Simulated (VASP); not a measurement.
# TlBr (Pm-3m) in VASP: notebook

The runs below take TlBr through elastic constants, with PBEsol.

Program: VASP 6.6.1. These are calculated values, not measurements. Logs are shortened: lines on timing, memory, paths and dates and some standing lists are left out, and cuts for length are marked.

## Step 1: The cell of the first run

Symmetry: Pm-3m, No. 221, cubic system. The conventional cell has a = 3.575 Å, b = 3.575 Å, c = 3.575 Å, α = 90.00°, β = 90.00°, γ = 90.00°. Tl (site symmetry m-3m) has 8 Br at 3.10 Å and 6 Tl at 3.57 Å within 4.1 Å. Br (site symmetry m-3m) has 8 Tl at 3.10 Å and 6 Br at 3.57 Å within 4.1 Å.

## Step 2: Elastic constants, PBEsol

File INCAR:

```
SYSTEM = TlBr
  ALGO = Normal
  EDIFF = 1E-8
  ENCUT = 500
  GGA = PS
  GGA_COMPAT = .False.
  IBRION = 6
  ISIF = 3
  ISMEAR = 0
  LASPH = .True.
  LCHARG = .False.
  LREAL = .False.
  LWAVE = .False.
  NELM = 120
  NFREE = 2
  NSW = 1
  POTIM = 0.015
  PREC = Accurate
  SIGMA = 0.01
```

File KPOINTS:

```
k-points
0
Gamma
  6 6 6
  0 0 0
```

File POSCAR:

```
TlBr
1.0
    3.5747112680      0.0000000000      0.0000000000
    0.0000000000      3.5747112680      0.0000000000
    0.0000000000      0.0000000000      3.5747112680
Tl Br
1 1
Direct
    0.0000000000      0.0000000000      0.0000000000
    0.5000000000      0.5000000000      0.5000000000
```

Potentials or basis: VASP PAW PBE potentials, release 64 (Tl_d, Br).

The run is started by

```sh
cat potpaw_PBE.64/Tl_d/POTCAR potpaw_PBE.64/Br/POTCAR > POTCAR
mpirun -np 1 vasp_std > vasp.out
```

OUTCAR:

```text
SYSTEM = TlBr
   EDIFF = 1E-8
   ENCUT = 500
   GGA = PS
   IBRION = 6
   ISIF = 3
   ISMEAR = 0
   LASPH = .True.
   LREAL = .False.
   NELM = 120
   NFREE = 2
   NSW = 1
   POTIM = 0.015
   PREC = Accurate

 ion  position               nearest neighbor table
   1  0.000  0.000  0.000-   2 3.10   2 3.10   2 3.10   2 3.10   2 3.10   2 3.10   2 3.10   2 3.10

   2  0.500  0.500  0.500-   1 3.10   1 3.10   1 3.10   1 3.10   1 3.10   1 3.10   1 3.10   1 3.10

  LATTYP: Found a simple cubic cell.
 ALAT       =     3.5747112680

  Lattice vectors:

 A1 = (   3.5747112680,   0.0000000000,   0.0000000000)
 A2 = (   0.0000000000,   3.5747112680,   0.0000000000)
 A3 = (   0.0000000000,   0.0000000000,   3.5747112680)

Analysis of symmetry for initial positions (statically):
=====================================================================
 Subroutine PRICEL returns:
 Original cell was already a primitive cell.

 Routine SETGRP: Setting up the symmetry group for a
 simple cubic supercell.

 Subroutine GETGRP returns: Found 48 space group operations
 (whereof 48 operations were pure point group operations)
 out of a pool of 48 trial point group operations.

The static configuration has the point symmetry O_h .

Analysis of symmetry for dynamics (positions and initial velocities):
=====================================================================
 Subroutine PRICEL returns:
 Original cell was already a primitive cell.

 Routine SETGRP: Setting up the symmetry group for a
 simple cubic supercell.

 Subroutine GETGRP returns: Found 48 space group operations
 (whereof 48 operations were pure point group operations)
 out of a pool of 48 trial point group operations.

The dynamic configuration has the point symmetry O_h .

 Subroutine INISYM returns: Found 48 space group operations
 (whereof 48 operations are pure point group operations),
 and found     1 'primitive' translations

[... 350 lines left out ...]
     11      12.1672      0.00000
     12      12.1696      0.00000
     13      14.8166      0.00000
     14      14.8170      0.00000
[... 377 lines left out ...]
      1      -9.5163      2.00000
      2      -4.7187      2.00000
      3      -4.6405      2.00000
      4      -4.4029      2.00000
      5      -4.3710      2.00000
      6      -4.3474      2.00000
      7      -0.1966      2.00000
      8       2.6530      2.00000
      9       3.8479      2.00000
     10       5.1639      2.00000
     11      10.9243      0.00000
     12      12.3808      0.00000
     13      13.3244      0.00000
     14      13.5638      0.00000

 [... further k-points ...]
[... 5 lines left out ...]
  --------------------------------------------------------------------------------------
  -------------------------------------------------------------------------------------
  Total        4.2646404      4.2657696      4.2657696     -0.0000000      0.0000000      0.0000000
  in kB      149.5788166    149.6184233    149.6184233     -0.0000000      0.0000000      0.0000000
  external PRESSURE =     149.6052210 kB  Pullay stress =       0.0000000 kB
[... 17 lines left out ...]
  FREE ENERGIE OF THE ION-ELECTRON SYSTEM (eV)
  ---------------------------------------------------
  free  energy   TOTEN  =        -5.5209931002 eV

  energy  without entropy=       -5.5209931002  energy(sigma->0) =       -5.52099310

 INTERNAL STRAIN TENSORS FROM STRAINED CELLS
 ============================================

 INTERNAL STRAIN TENSOR FOR ION    1 for displacements in x,y,z  (eV/Angst):
          X           Y           Z          XY          YZ          ZX
  --------------------------------------------------------------------------------
  x     0.00000     0.00000     0.00000     0.00000     0.00000     0.00000
  y     0.00000     0.00000     0.00000     0.00000     0.00000     0.00000
  z     0.00000     0.00000     0.00000     0.00000     0.00000     0.00000

 INTERNAL STRAIN TENSORS FROM DISPLACED ATOMS
 ============================================

 INTERNAL STRAIN TENSOR FOR ION    1 for displacements in x,y,z  (eV/Angst):
          X           Y           Z          XY          YZ          ZX
  --------------------------------------------------------------------------------
  x     0.00000     0.00000     0.00000     0.00000     0.00000     0.00000
  y     0.00000     0.00000     0.00000     0.00000     0.00000     0.00000
  z     0.00000     0.00000     0.00000     0.00000     0.00000     0.00000

 INTERNAL STRAIN TENSOR FOR ION    2 for displacements in x,y,z  (eV/Angst):
          X           Y           Z          XY          YZ          ZX
  --------------------------------------------------------------------------------
  x     0.00000     0.00000     0.00000     0.00000     0.00000     0.00000
  y     0.00000     0.00000     0.00000     0.00000     0.00000     0.00000
  z     0.00000     0.00000     0.00000     0.00000     0.00000     0.00000

 Eigenvectors and eigenvalues of the dynamical matrix
 ----------------------------------------------------

   1 f  =    3.228188 THz    20.283301 2PiTHz  107.680746 cm-1    13.350705 meV
             X         Y         Z           dx          dy          dz
      0.000000  0.000000  0.000000    -0.530341   -0.000000   -0.000000
      1.787356  1.787356  1.787356     0.847784    0.000000    0.000000
[... 21 lines left out ...]
   6 f/i=    0.000686 THz     0.004309 2PiTHz    0.022877 cm-1     0.002836 meV
             X         Y         Z           dx          dy          dz
      0.000000  0.000000  0.000000     0.000000    0.052095   -0.846182
      1.787356  1.787356  1.787356    -0.000000    0.032589   -0.529339

--------------------------------------------------------------------------------------------------------

 ELASTIC MODULI CONTR FROM IONIC RELAXATION (kBar)
 Direction    XX          YY          ZZ          XY          YZ          ZX
 --------------------------------------------------------------------------------
 XX           0.0000      0.0000      0.0000      0.0000      0.0000      0.0000
 YY           0.0000      0.0000      0.0000      0.0000      0.0000      0.0000
 ZZ           0.0000      0.0000      0.0000      0.0000      0.0000      0.0000
 XY           0.0000      0.0000      0.0000      0.0000      0.0000      0.0000
 YZ           0.0000      0.0000      0.0000      0.0000      0.0000      0.0000
 ZX           0.0000      0.0000      0.0000      0.0000      0.0000      0.0000
 --------------------------------------------------------------------------------

 TOTAL ELASTIC MODULI (kBar)
 Direction    XX          YY          ZZ          XY          YZ          ZX
 --------------------------------------------------------------------------------
 XX         830.6793    635.9956    635.9956      0.0000      0.0000     -0.0000
 YY         635.9956    830.6793    635.9956      0.0000      0.0000     -0.0000
 ZZ         635.9956    635.9956    830.6793      0.0000      0.0000      0.0000
 XY           0.0000      0.0000      0.0000    462.5369      0.0000      0.0000
 YZ           0.0000      0.0000      0.0000      0.0000    462.5369      0.0000
 ZX          -0.0000     -0.0000      0.0000      0.0000      0.0000    462.5369
 --------------------------------------------------------------------------------
```

OSZICAR:

```text
N       E                     dE             d eps       ncg     rms          rms(c)
DAV:   1     0.989051749216E+02    0.98905E+02   -0.10456E+04   584   0.126E+03
DAV:   2    -0.249609380575E+01   -0.10140E+03   -0.98180E+02   692   0.264E+02
[... 187 lines left out ...]
DAV:   2    -0.552106367219E+01   -0.26045E-02   -0.26843E-02  1204   0.942E-01    0.578E-02
DAV:   3    -0.552101333266E+01    0.50340E-04   -0.11630E-04  1300   0.801E-02    0.380E-02
DAV:   4    -0.552099200522E+01    0.21327E-04   -0.12577E-04  1190   0.637E-02    0.130E-02
DAV:   5    -0.552099310527E+01   -0.11000E-05   -0.17179E-05  1156   0.233E-02    0.598E-03
DAV:   6    -0.552099330589E+01   -0.20062E-06   -0.47872E-07  1294   0.519E-03    0.252E-03
DAV:   7    -0.552099309554E+01    0.21035E-06   -0.83617E-07  1192   0.531E-03    0.604E-04
DAV:   8    -0.552099310024E+01   -0.46996E-08   -0.83734E-08  1186   0.166E-03
  17 F= -.55209931E+01 E0= -.55209931E+01  d E =-.128916E-15
```

stdout:

```text
POSCAR found type information on POSCAR TlBr
 POSCAR found :  2 types and       2 ions
 scaLAPACK will be used
 -----------------------------------------------------------------------------
|                                                                             |
|                                                                             |
|     You enforced a specific xc type in the INCAR file but a different       |
|     I HOPE YOU KNOW WHAT YOU ARE DOING!                                     |
|                                                                             |
[... 33 lines left out ...]
 Finite differences progress:
 bond charge predicted
 Finite differences progress:
 bond charge predicted
 Finite differences progress:
 bond charge predicted
 Finite differences progress:
 bond charge predicted
 Finite differences progress:
 bond charge predicted
 Finite differences progress:
```

Run time: 8.7 min. Hardware: 1 thread of Intel Xeon 8259CL, shared host; peak memory 0.23 GiB.

What came out:

| Quantity | Value |
| --- | --- |
| Elastic constants C11, C12, C44 | 98, 79, 46 GPa |
| Voigt bulk modulus | 85 GPa |
| Highest phonon frequency at Γ, LO-TO splitting left out | 108 cm⁻¹ |

Phonon frequencies in cm⁻¹ (negative: imaginary):
```csv
q point,frequencies
"(0.000, 0.000, 0.000)",0 0 0 108 108 108
```

Elastic tensor in Voigt notation (GPa, in the Cartesian axes of the cell as first typed):
```
98 79 79  0  0  0
79 98 79  0  0  0
79 79 98  0  0  0
 0  0  0 46  0  0
 0  0  0  0 46  0
 0  0  0  0  0 46
```

Clamped-ion elastic tensor (GPa):
```
98 79 79  0  0  0
79 98 79  0  0  0
79 79 98  0  0  0
 0  0  0 46  0  0
 0  0  0  0 46  0
 0  0  0  0  0 46
```

On the elastic constants: the cell is under a pressure of 15.0 GPa, the mean of the first three numbers on the first "in kB" line of OUTCAR. That line isn't among those quoted here. VASP's IBRION = 6 tables leave the pressure out of the nine constants of the upper-left block (C11, C12, …, C33). This is a convention, and it matters only for a stressed cell: the moduli and the test of stability need the slopes of stress against strain, which include it. So 15.0 GPa was added to those nine, and the others, such as C44, are unchanged. That makes C11 98 GPa in place of 83, and the Voigt bulk modulus 85 GPa in place of 70. The table in the OUTCAR excerpt is as VASP printed it.

Caveat: the cell is under stress, which shifts elastic constants; the PAW data sets were made with another functional, which shifts forces and pressure a little; spin-orbit coupling is left out, which moves the levels of the heavy elements.

## Step 3: Elastic constants, PBEsol

This run uses another cell than the first one, of 24.26 Å³/atom.

File INCAR:

```
SYSTEM = TlBr
PREC     = Accurate       ! precision mode
ENCUT    = 500            ! plane-wave cutoff, eV
EDIFF    = 1E-8           ! SCF threshold, eV
ISMEAR   = 0              ! smearing method
SIGMA    = 0.01           ! smearing width, eV
LREAL    = .FALSE.        ! projectors in reciprocal space
LASPH    = .TRUE.         ! aspherical terms in the spheres
NELM     = 120            ! most SCF steps
ALGO     = Normal         ! electronic algorithm
ISIF     = 3              ! what is computed and relaxed
LWAVE    = .FALSE.        ! write WAVECAR
LCHARG   = .FALSE.        ! write CHGCAR
GGA      = PS             ! functional
IBRION   = 6              ! ionic algorithm
NFREE    = 2            
POTIM    = 0.015          ! step
NSW      = 1              ! ionic steps
GGA_COMPAT= .FALSE.
```

File KPOINTS:

```
Automatic mesh
0
G
  6 6 6
  0 0 0
```

File POSCAR:

```
TlBr
1.0
    3.6473273394      0.0000000000      0.0000000000
    0.0000000000      3.6473273394      0.0000000000
    0.0000000000      0.0000000000      3.6473273394
Tl Br
1 1
Direct
    0.0000000000      0.0000000000      0.0000000000
    0.5000000000      0.5000000000      0.5000000000
```

Potentials or basis: VASP PAW PBE potentials, release 64 (Tl_d, Br).

The run is started by

```sh
cat potpaw_PBE.64/Tl_d/POTCAR potpaw_PBE.64/Br/POTCAR > POTCAR
mpirun -np 1 vasp_std > vasp.out
```

It took 9.2 min on 1 thread of Intel Xeon 8259CL, shared host; peak memory 0.24 GiB.

The run converged. Its results:

- Elastic constants C11, C12, C44: 91, 64, 35 GPa
- Voigt bulk modulus: 73 GPa
- Highest phonon frequency at Γ, LO-TO splitting left out: 93 cm⁻¹

Phonon frequencies in cm⁻¹ (negative: imaginary):
| q point | frequencies |
| --- | --- |
| (0.000, 0.000, 0.000) | 0 0 0 93 93 93 |

Elastic tensor in Voigt notation (GPa, in the Cartesian axes of the cell as first typed):
```
91 64 64  0  0  0
64 91 64  0  0  0
64 64 91  0  0  0
 0  0  0 35  0  0
 0  0  0  0 35  0
 0  0  0  0  0 35
```

Clamped-ion elastic tensor (GPa):
```
91 64 64  0  0  0
64 91 64  0  0  0
64 64 91  0  0  0
 0  0  0 35  0  0
 0  0  0  0 35  0
 0  0  0  0  0 35
```

On the elastic constants: here the cell is under a pressure of 10.0 GPa, so 10.0 GPa was added to the nine constants of the upper-left block (C11, C12, …, C33). That makes C11 91 GPa in place of 81, and the Voigt bulk modulus 73 GPa in place of 63.

Caveat: the cell is under stress, which shifts elastic constants; the PAW data sets were made with another functional, which shifts forces and pressure a little; spin-orbit coupling is left out, which moves the levels of the heavy elements.

(Continued in part 2 of 2.)
